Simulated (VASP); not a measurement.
A run of VASP 6.6.1:

Contents of INCAR:

```
  ALGO = Normal
  EDIFF = 1E-6
  ENCUT = 500
  GGA = PE
  GGA_COMPAT = F
  ISIF = 2
  ISMEAR = 0
  IVDW = 13
  LASPH = T
  LCHARG = F
  LREAL = F
  LWAVE = F
  NBANDS = 13
  NELM = 120
  PREC = Accurate
  SIGMA = 0.02
```

The input KPOINTS:

```
k-points
0
Gamma
  8 8 4
```

POSCAR

```
NaH3
1.0
    2.2834978200     -2.2761667452      0.0183931999
    2.2834978200      2.2761667452      0.0183931999
   -1.9047250084      0.0000000000      5.2914606546
Na H
1 3
Direct
    0.0000000000      0.0000000000      0.0000000000
    0.5000000000      0.5000000000      0.0000000000
    0.9183483642      0.9183483642      0.4529059837
    0.0816516358      0.0816516358      0.5470940163
```

Potentials or basis: VASP PAW PBE potentials, release 64 (Na_pv, H).

Run with:

```bash
$ cat potpaw_PBE.64/Na_pv/POTCAR potpaw_PBE.64/H/POTCAR > POTCAR
$ mpirun -np 1 vasp_std > vasp.out
```

Hardware: 1 thread of Intel Xeon 8481C (shared host).

Question: How long does it take, and how much memory?

Answer: It took 30 s on 1 thread of Intel Xeon 8481C, with other jobs on the host, peak memory 0.18 GiB. Counts: scf iterations 13, k points 78.
